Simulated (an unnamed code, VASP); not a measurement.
One calculation of Al2O3, two programs

```
Al O
1.0
     4.61378    0.00000    0.00000
     0.00000    9.56328    0.00000
     0.00000    0.00000    3.11986
Al O
4 6
Direct
  0.98298 0.82457 0.00000
  0.01702 0.17543 0.00000
  0.48297 0.67543 0.50000
  0.51702 0.32457 0.50000
  0.50000 0.50000 0.50000
  0.12363 0.75305 0.50000
  0.37637 0.25305 0.00000
  0.62364 0.74695 0.00000
  0.00000 0.00000 0.00000
  0.87636 0.24695 0.50000
```

Alike in both runs: task relaxation of cell and atoms; functional PBEsol; k mesh 6 × 3 × 9; occupations fermi-dirac, width 0.05 eV; no spin polarisation.

|  | VASP | unnamed code |
| --- | --- | --- |
| version | VASP 6.6.1 | unnamed code |
| potentials or method | VASP PAW PBE potentials, release 64 (Al, O) | unnamed-code PAW |
| plane-wave cutoff (eV) | 800 | 420 |
| valence electrons in the cell | 48 | 48 |

```tsv
	VASP	unnamed code	unnamed code less VASP
gap on the k mesh at the Fermi level, each at its own relaxed structure (eV)	3.39	3.41	+0.011
relaxed volume (Å³/atom)	13.62	13.54	-0.086
relaxed length of the cell vector where the two differ most in proportion (Å)	4.682	4.666	-0.0162
```

VASP's potentials were made for PBE, not for PBEsol.

Noted on the unnamed code's run: odd divisions of the mesh miss points on the zone boundary, where band edges often lie, so the gap on the mesh can be too wide; the plane-wave basis is chosen anew once the cell has moved, so the energies of steps on either side of that aren't comparable.

Run times:

- unnamed code: 175 s of wall time on 4 threads of an Intel Xeon at 2.5 GHz (Skylake/Cascade Lake), started by `dft run input.yaml --threads 4 --pin off --max-ram 11264MiB --backend cpu --events-out ev --progress --plain --runs-dir out`.

Each time is that of a single run on a host shared with other jobs, which can slow it. The unnamed code's time covers its whole relaxation, of 13 steps. The unnamed code was a development build.
